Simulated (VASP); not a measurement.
# GaWSeSN (an interface model) in VASP: single point with PBEsol+D4

Aim: the single point of GaWSeSN (an interface model) with PBEsol+D4.

All numbers are computed with VASP 6.6.1; they aren't measurements. Logs are shortened: lines on timing, memory, paths and dates and some standing lists are left out, and cuts for length are marked.

**1. The cell of the first run**

The cell holds layers of an interface, 5 atoms: a = 3.184 Å, b = 3.184 Å, c = 21.400 Å, α = 90.00°, β = 90.00°, γ = 120.00°.

**2. Single point, PBEsol+D4**

The input, INCAR:

```
SYSTEM = GaWSeSN
PREC = Accurate
ENCUT = 520
EDIFF = 1E-6
ISMEAR = 0
SIGMA = 0.04
LREAL = .False.
LASPH = .True.
NELM = 120
ALGO = Normal
ISIF = 2
LWAVE = .False.
LCHARG = .False.
LDIPOL = .True.
IDIPOL = 3
DIPOL = 0.5 0.5 0.514
GGA = PS
IVDW = 13
NBANDS = 30
GGA_COMPAT = .False.
NELMDL = -8
```

The input, KPOINTS:

```
Automatic mesh
0
Gamma
  12 12 1
  0 0 0
```

The input, POSCAR:

```
GaWSeSN
1.0
    3.1835515488      0.0000000000      0.0000000000
   -1.5917757744      2.7570365155      0.0000000000
    0.0000000000      0.0000000000     21.4000000000
S W Se Ga N
1 1 1 1 1
Direct
    0.6666666667      0.3333333333      0.3507718553
    0.3333333333      0.6666666667      0.4227556326
    0.6666666667      0.3333333333      0.5027439262
    0.3333333333      0.6666666667      0.6471060459
    0.0000000000      0.0000000000      0.6481178671
```

Potentials or basis: VASP PAW PBE potentials, release 64 (S, W_sv, Se, Ga_d, N).

Launch:

```console
> cat potpaw_PBE.64/S/POTCAR potpaw_PBE.64/W_sv/POTCAR potpaw_PBE.64/Se/POTCAR potpaw_PBE.64/Ga_d/POTCAR potpaw_PBE.64/N/POTCAR > POTCAR
> mpirun -np 1 vasp_std > vasp.out
```

OUTCAR:

```text
SYSTEM = GaWSeSN
   PREC = Accurate
   ENCUT = 520
   EDIFF = 1E-6
   ISMEAR = 0
   LREAL = .False.
   LASPH = .True.
   NELM = 120
   ISIF = 2
   GGA = PS
   IVDW = 13
   NELMDL = -8

 ion  position               nearest neighbor table
   1  0.667  0.333  0.351-   2 2.40   2 2.40   2 2.40
   2  0.333  0.667  0.423-   1 2.40   1 2.40   1 2.40   3 2.51   3 2.51   3 2.51
   3  0.667  0.333  0.503-   2 2.51   2 2.51   2 2.51
   4  0.333  0.667  0.647-   5 1.84   5 1.84   5 1.84
   5  0.000  0.000  0.648-   4 1.84   4 1.84   4 1.84

  LATTYP: Found a hexagonal cell.
 ALAT       =     3.1835515488
 C/A-ratio  =     6.7220522966

  Lattice vectors:

 A1 = (   3.1835515488,   0.0000000000,   0.0000000000)
 A2 = (  -1.5917757744,   2.7570365155,   0.0000000000)
 A3 = (   0.0000000000,   0.0000000000,  21.4000000000)

Analysis of symmetry for initial positions (statically):
=====================================================================
 Subroutine PRICEL returns:
 Original cell was already a primitive cell.

 Routine SETGRP: Setting up the symmetry group for a
 hexagonal supercell.

 Subroutine GETGRP returns: Found  6 space group operations
 (whereof  6 operations were pure point group operations)
 out of a pool of 24 trial point group operations.

The static configuration has the point symmetry C_3v.

Analysis of symmetry for dynamics (positions and initial velocities):
=====================================================================
 Subroutine PRICEL returns:
 Original cell was already a primitive cell.

 Routine SETGRP: Setting up the symmetry group for a
 hexagonal supercell.

 Subroutine GETGRP returns: Found  6 space group operations
 (whereof  6 operations were pure point group operations)
 out of a pool of 24 trial point group operations.

The dynamic configuration has the point symmetry C_3v.

 Subroutine INISYM returns: Found  6 space group operations
 (whereof  6 operations are pure point group operations),
 and found     1 'primitive' translations

----------------------------------------------------------------------------------------

                                     Primitive cell

  volume of cell :     187.8314

  direct lattice vectors                    reciprocal lattice vectors
     3.183551549  0.000000000  0.000000000     0.314114593  0.181354145  0.000000000
    -1.591775774  2.757036515  0.000000000     0.000000000  0.362708290  0.000000000
     0.000000000  0.000000000 21.400000000     0.000000000  0.000000000  0.046728972

  length of vectors
     3.183551549  3.183551549 21.400000000     0.362708290  0.362708290  0.046728972

  position of ions in fractional coordinates (direct lattice)
     0.666666667  0.333333333  0.350771855
     0.333333333  0.666666667  0.422755633
     0.666666667  0.333333333  0.502743926
     0.333333333  0.666666667  0.647106046
     0.000000000  0.000000000  0.648117867

  ion indices of the primitive-cell ions
   primitive index   ion index
                 1           1
                 2           2
                 3           3
                 4           4
                 5           5

----------------------------------------------------------------------------------------

 KPOINTS: Automatic mesh

Automatic generation of k-mesh.
 Grid dimensions read from file:
 generate k-points for:   12   12    1

 Generating k-lattice:

  Cartesian coordinates                     Fractional coordinates (reciprocal lattice)
     0.026176216  0.015112845  0.000000000     0.083333333  0.000000000  0.000000000
     0.000000000  0.030225691  0.000000000     0.000000000  0.083333333  0.000000000
     0.000000000  0.000000000  0.046728972     0.000000000  0.000000000  1.000000000

  Length of vectors
     0.030225691  0.030225691  0.046728972

  Shift w.r.t. Gamma in fractional coordinates (k-lattice)
     0.000000000  0.000000000  0.000000000

 Subroutine IBZKPT returns following result:
 ===========================================

 Found     19 irreducible k-points:

 Following reciprocal coordinates:
            Coordinates               Weight
  0.000000  0.000000  0.000000      1.000000
  0.083333  0.000000  0.000000      6.000000
  0.166667  0.000000  0.000000      6.000000
  0.250000  0.000000  0.000000      6.000000
  0.333333  0.000000  0.000000      6.000000
  0.416667  0.000000  0.000000      6.000000
[... 11 lines left out ...]
  0.333333  0.250000  0.000000     12.000000
  0.333333  0.333333  0.000000      2.000000
   k-points           NKPTS =     19   k-points in BZ     NKDIM =     19   number of bands    NBANDS=     30
   number of dos      NEDOS =    301   number of ions     NIONS =      5
   total plane-waves  NPLWV =  92160
   dimension x,y,z NGX =    24 NGY =   24 NGZ =  160
   dimension x,y,z NGXF=    48 NGYF=   48 NGZF=  320
   ions per type =               1   1   1   1   1
   NGX,Y,Z   is equivalent  to a cutoff of  12.53, 12.53, 12.43 a.u.
   NGXF,Y,Z  is equivalent  to a cutoff of  25.07, 25.07, 24.86 a.u.
 SYSTEM =  GaWSeSN
   PREC   = accura    normal or accurate (medium, high low for compatibility)
   ISTART =      0    job   : 0-new  1-cont  2-samecut
   ICHARG =      2    charge: 1-file 2-atom 10-const
   ISPIN  =      1    spin polarized calculation?
   LNONCOLLINEAR =      F non collinear calculations
   LSORBIT =      F    spin-orbit coupling
   LASPH  =      T    aspherical Exc in radial PAW
   ENCUT  =  520.0 eV  38.22 Ry    6.18 a.u.   5.92  5.92 39.79*2*pi/ulx,y,z
   NELM   =    120;   NELMIN=  2; NELMDL= -8     # of ELM steps
   EDIFF  = 0.1E-05   stopping-criterion for ELM
   LREAL  =      F    real-space projection
   EDIFFG = 0.1E-04   stopping-criterion for IOM
   NSW    =      0    number of steps for IOM
   IBRION =     -1    ionic relax: 0-MD 1-quasi-New 2-CG
   NFREE  =      0    steps in history (QN), initial steepest desc. (CG)
   ISIF   =      2    stress and relaxation
   ISYM   =      2    0-nonsym 1-usesym 2-fastsym
   POTIM  = 0.5000    time-step for ionic-motion
   TEBEG  =    0.0;   TEEND  =   0.0 temperature during run
   PSTRESS=    0.0 pullay stress
   NELECT =      44.0000    total number of electrons
   NUPDOWN=      -1.0000    fix difference up-down
   EMIN   =  10.00;   EMAX   =-10.00  energy-range for DOS
   EFERMI =   0.00;   METHOD = LEGACY
   ISMEAR =     0;   SIGMA  =   0.04  broadening in eV -4-tet -1-fermi 0-gaus
   EFERMI_NEDOS =   21; number of points for ismear=-14 and -15
   IALGO  =     38    algorithm
   IMIX   =      4    mixing-type and parameters
     AMIX     =   0.40;   BMIX     =  1.00
     AMIX_MAG =   1.60;   BMIX_MAG =  1.00
  volume/ion in A,a.u.               =      37.57       253.51
  Fermi-wavevector in a.u.,A,eV,Ry     =   1.009182  1.907078 13.856841  1.018449
  Thomas-Fermi vector in A             =   2.142095
   LORBIT       =      0    0 simple, 1 ext, 2 COOP (PROOUT), +10 PAW based schemes
   GGA     = PS    functional components
   LHFCALC =     F    Hartree Fock is set to
   AEXX    =    0.0000 exact exchange contribution
   IVDW    =    13    specifies the selected vdW correction
   LEPSILON=     F    determine dielectric tensor
   LRPA    =     F    only Hartree local field effects (RPA)
 non-spin polarized calculation
 Gauss-broadening in eV      SIGMA  =   0.04
  energy-cutoff  :      520.00
  volume of cell :      187.83
 maximum number of plane-waves:      5093
 NGX is ok and might be reduce to    24
   NGX = 11   NGY = 11   NGZ = 79

 dipolmoment           0.000000      0.000000      0.007484 electrons x Angstroem

 number of electron      43.9999998 magnetization

 dipolmoment           0.000000      0.000000     -0.038429 electrons x Angstroem

 Free energy of the ion-electron system (eV)
  ---------------------------------------------------
  ext. energy  EPLUGINS =         0.00000000
  ---------------------------------------------------
  free energy    TOTEN  =       -36.49665480 eV

  energy without entropy =      -36.49665480  energy(sigma->0) =      -36.49665480

 E-fermi :  -0.2023     XC(G=0):  -5.3259

 val. band max:       -0.4783593517   @ k =   0.3333   0.3333   0.0000
 cond. band min:       1.2955175507   @ k =   0.1667   0.1667   0.0000
 fundamental gap:      1.7738769025
 Fermi energy:        -0.2022657738

 k-point     1 :       0.0000    0.0000    0.0000
  band No.  band energies     occupation
      1     -74.3990      2.00000
      2     -38.6950      2.00000
      3     -38.4924      2.00000
      4     -38.4924      2.00000
      5     -16.4206      2.00000
      6     -15.5752      2.00000
[... 22 lines left out ...]
     29       4.6931      0.00000
     30       5.1385      0.00000

 k-point     2 :       0.0833    0.0000    0.0000
  band No.  band energies     occupation
      1     -74.3978      2.00000
      2     -38.6908      2.00000
      3     -38.5154      2.00000
      4     -38.4977      2.00000
      5     -16.3622      2.00000
      6     -15.4592      2.00000
[... 22 lines left out ...]
     29       4.9472      0.00000
     30       5.5662      0.00000

 k-point     3 :       0.1667    0.0000    0.0000
  band No.  band energies     occupation
      1     -74.3948      2.00000
      2     -38.6791      2.00000
      3     -38.5776      2.00000
      4     -38.5123      2.00000
      5     -16.2067      2.00000
      6     -15.1265      2.00000
[... 22 lines left out ...]
     29       5.3568      0.00000
     30       5.8681      0.00000

 k-point     4 :       0.2500    0.0000    0.0000
  band No.  band energies     occupation
      1     -74.3905      2.00000
      2     -38.6635      2.00000
      3     -38.6613      2.00000
      4     -38.5320      2.00000
      5     -16.0097      2.00000
      6     -14.6251      2.00000
[... 451 lines left out ...]
     29       6.5734      0.00000
     30       7.4303      0.00000

 k-point    18 :       0.3333    0.2500    0.0000
  band No.  band energies     occupation
      1     -74.3806      2.00000
      2     -38.7685      2.00000
      3     -38.6683      2.00000
      4     -38.6252      2.00000
      5     -15.6320      2.00000
      6     -14.3027      2.00000
[... 22 lines left out ...]
     29       6.5055      0.00000
     30       7.1948      0.00000

 k-point    19 :       0.3333    0.3333    0.0000
  band No.  band energies     occupation
      1     -74.3800      2.00000
      2     -38.7419      2.00000
      3     -38.7089      2.00000
      4     -38.6231      2.00000
      5     -15.6111      2.00000
      6     -14.3043      2.00000
[... 22 lines left out ...]
     29       6.4318      0.00000
     30       6.9879      0.00000

------------------------ aborting loop because EDIFF is reached ----------------------------------------

 vacuum level on the upper side and lower side of the slab       (xc-potential included)        -0.399         0.374

  DFT-D4 for vdW energy calculation

  Edisp (eV):   -0.95381

  FORCE on cell =-STRESS in cart. coord.  units (eV):
  Direction    XX          YY          ZZ          XY          YZ          ZX
  --------------------------------------------------------------------------------------
  -------------------------------------------------------------------------------------
  Total      -0.03489    -0.03489     0.10539    -0.00000     0.00000     0.00000
  in kB      -0.29765    -0.29765     0.89899    -0.00000     0.00000     0.00000
  external pressure =        0.10 kB  Pullay stress =        0.00 kB

 VOLUME and BASIS-vectors are now :
 -----------------------------------------------------------------------------
  energy-cutoff  :      520.00
  volume of cell :      187.83
      direct lattice vectors                 reciprocal lattice vectors
     3.183551549  0.000000000  0.000000000     0.314114593  0.181354145  0.000000000
    -1.591775774  2.757036515  0.000000000     0.000000000  0.362708290  0.000000000
     0.000000000  0.000000000 21.400000000     0.000000000  0.000000000  0.046728972

 POSITION                                       TOTAL-FORCE (eV/Angst)
 -----------------------------------------------------------------------------------
      1.59178      0.91901      7.50652         0.000000      0.000000     -0.018400
     -0.00000      1.83802      9.04697        -0.000000     -0.000000     -0.043517
      1.59178      0.91901     10.75872        -0.000000      0.000000      0.059943
     -0.00000      1.83802     13.84807         0.000000     -0.000000     -0.001217
      0.00000      0.00000     13.86972        -0.000000      0.000000      0.003191
 -----------------------------------------------------------------------------------
    total drift:                               -0.000005      0.000004      0.000555

  FREE ENERGIE OF THE ION-ELECTRON SYSTEM (eV)
  ---------------------------------------------------
  free  energy   TOTEN  =       -37.4504619811 eV

  energy  without entropy=      -37.4504619811  energy(sigma->0) =      -37.45046198

 vacuum level on the upper side and lower side of the slab         4.429         5.220
```

Wall time 3.1 min (1 thread of Intel Xeon 8481C, shared host); peak memory 0.38 GiB.

What came out:

```
Free energy                : -37.4505 eV
Largest force              : 0.060 eV/Å
Band gap on the k mesh     : 1.77 eV (least direct gap 1.87 eV)
Dispersion energy per atom : -0.191 eV
```

Forces in eV/Å, atoms in the order of the input:
```
S    0.000  0.000 -0.018
W    0.000  0.000 -0.044
Se   0.000  0.000  0.060
Ga   0.000  0.000 -0.001
N    0.000  0.000  0.003
```

Caveat: the PAW data sets were made with another functional, which shifts forces and pressure a little; spin-orbit coupling is left out, which moves the levels of the heavy elements.
